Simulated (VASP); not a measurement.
Set up this calculation in VASP 6.6.1, as the native input.

- Task: relaxation of cell and atoms
- Functional: PBE
- Potentials or basis: VASP PAW PBE potentials, release 64 (Nd_3, Zr_sv, S), 4f in core
- Cutoff: 500 eV
- k mesh: 5 × 5 × 4
- Occupations: gaussian, width 0.2 eV
- Spin: no spin polarisation
- Dipole correction: no
- Further INCAR settings: ALGO = Normal; EDIFF = 1e-07; IBRION = 2; EDIFFG = -0.08; NSW = 36; ISIF = 3

The structure of NdZrS2 lies in POSCAR:

```
NdZrS2
1.0
    4.7161018200      0.0000000000      0.0000000000
   -2.3580509100      4.0842639800      0.0000000000
    0.0000000000      0.0000000000      5.8380508500
Nd Zr S
1 1 2
Direct
    0.0000000000      0.0000000000      0.5000000000
    0.0000000000      0.0000000000      0.0000000000
    0.3333333300      0.6666666700      0.5000000000
    0.6666666700      0.3333333300      0.5000000000
```

The cell was generated, and may not be a known phase.

These files were run (other wordings do the same):

INCAR

```
SYSTEM = NdZrS2
ALGO = Normal
EDIFF = 1E-7
EDIFFG = -0.08
ENCUT = 500
GGA = PE
GGA_COMPAT = .FALSE.
IBRION = 2
ISIF = 3
ISMEAR = 0
LASPH = .TRUE.
LCHARG = .FALSE.
LMAXMIX = 6
LREAL = .FALSE.
LWAVE = .FALSE.
NELM = 200
NELMIN = 4
NSW = 36
PREC = Accurate
SIGMA = 0.2
```

KPOINTS

```
k-points
0
G
  5 5 4
  0 0 0
```

Potentials or basis: VASP PAW PBE potentials, release 64 (Nd_3, Zr_sv, S), 4f in core.

Run with:

```bash
$ cat potpaw_PBE.64/Nd_3/POTCAR potpaw_PBE.64/Zr_sv/POTCAR potpaw_PBE.64/S/POTCAR > POTCAR
$ mpirun -np 1 vasp_std > vasp.out
```

It gave:

```
Relaxed volume                        : 31.84 Å³/atom
Relaxed cell                          : a = 4.998 Å, b = 4.998 Å, c = 5.887 Å, α = 90.00°, β = 90.00°, γ = 120.00°
Space group after relaxing (to 0.1 Å) : P6/mmm (No. 191)
Energy gained by relaxing             : 99.2 meV/atom
Ionic steps                           : 5
Pressure after relaxing               : -0.2 GPa
Band gap on the k mesh                : zero (an odd number of electrons rules out a gap without spin polarisation)
```

Caveat: the highest band is partly filled, so the run has too few bands; spin-orbit coupling is left out, which moves the levels of the heavy elements; the 4f electrons are frozen in the core, so they carry no moment and show no levels; an odd number of electrons without spin polarisation forces a metal; a magnetic or distorted state may lie lower; the run has no spin polarisation.

It took 2.5 min on 1 thread of AMD EPYC 9R45 96-Core Processor (Zen 5), with other jobs on the host, peak memory 0.24 GiB.
